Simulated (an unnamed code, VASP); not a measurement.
# One calculation of SiO2, two programs

File INCAR:

```
SYSTEM = SiO2
PREC = Accurate ; ENCUT = 520
EDIFF = 1E-7 ; ISMEAR = 0
SIGMA = 0.05 ; LREAL = .False.
LASPH = .True. ; NELM = 60
ALGO = Normal ; ISIF = 2
LWAVE = .False. ; LCHARG = .True.
GGA = CA ; LELF = .True.
LVHAR = .True. ; NBANDS = 25
```

KPOINTS

```
regular mesh
0
Gamma
  6 6 8
  0 0 0
```

POSCAR

```
SiO2
1.0
    4.0804000000      0.0000000000      0.0000000000
    0.0000000000      4.0804000000      0.0000000000
    0.0000000000      0.0000000000      2.7891000000
Si O
2 4
Direct
    0.5000000000      0.5000000000      0.5000000000
    0.0000000000      0.0000000000      0.0000000000
    0.6944252994      0.6944252994      0.0000000000
    0.1944252994      0.8055747006      0.5000000000
    0.3055747006      0.3055747006      0.0000000000
    0.8055747006      0.1944252994      0.5000000000
```

Input for the unnamed code:

```yaml
crystal:
  lattice:
    - [4.0804, 0.0, 0.0]
    - [0.0, 4.0804, 0.0]
    - [0.0, 0.0, 2.7891]
  atoms:
    - { symbol: Si, position: [0.5, 0.5, 0.5] }
    - { symbol: Si, position: [0.0, 0.0, 0.0] }
    - { symbol: O, position: [0.6944252994, 0.6944252994, 0.0] }
    - { symbol: O, position: [0.1944252994, 0.8055747006, 0.5] }
    - { symbol: O, position: [0.3055747006, 0.3055747006, 0.0] }
    - { symbol: O, position: [0.8055747006, 0.1944252994, 0.5] }
basis:
  ecutwfc: 520.0
kpoints:
  mp_grid: { grid: [6, 6, 8] }
hamiltonian:
  xc: lda
  pseudopotentials: { kind: paw, paw: { folder: soft_1 } }
scf:
  occupations: { method: gaussian, width: 0.05 }
output:
  forces: true
  stress: true
  eigenvalues: true
```

Alike in both runs: task single point; functional LDA; k mesh 6 × 6 × 8; occupations gaussian, width 0.05 eV; no spin polarisation.

|  | VASP | unnamed code |
| --- | --- | --- |
| version | VASP 6.6.1 | unnamed code |
| potentials or method | VASP PAW LDA potentials, release 64 (Si, O), cutoff 520 eV | scalar-relativistic, plane waves, PAW |
| valence electrons in the cell | 32 | 32 |

The unnamed code gave:

```
gap on the k mesh at the Fermi level (eV)                     : 5.36
least direct gap on the mesh (eV)                             : 5.36
pressure (GPa)                                                : -5.4
traceless stress, the component that is largest in VASP (GPa) : -19.25
rms of the force components (eV/Å)                            : 0.138
```

**Question.** Which values does VASP return?

**Answer.** gap on the k mesh at the Fermi level (eV): 5.36; least direct gap on the mesh (eV): 5.36; pressure (GPa): -4.4; traceless stress, the component that is largest in VASP (GPa): -18.91; rms of the force components (eV/Å): 0.140.

LDA's correlation is that of Perdew and Zunger in VASP and of Perdew and Wang (1992) in the unnamed code. Atom by atom the forces differ by 0.003 eV/Å (rms over components).

Run times:

|  | unnamed code | VASP |
| --- | --- | --- |
| wall time | 4.7 s | not given |
| run on | 2 threads | 1 core |
| processor | Arm Neoverse N1 | Intel Xeon Platinum 8259CL (Skylake/Cascade Lake) |
| launch command | `dft run input.yaml --threads 2 --pin off --max-ram 4096MiB --backend cpu --events-out ev --progress --plain --runs-dir out` | `mpirun -np 1 vasp_std > vasp.out` |

Each run was timed once on a shared host, so it is rough. A time includes anything else that the run computed. The unnamed code was a development build. These times show the scale of the cost.
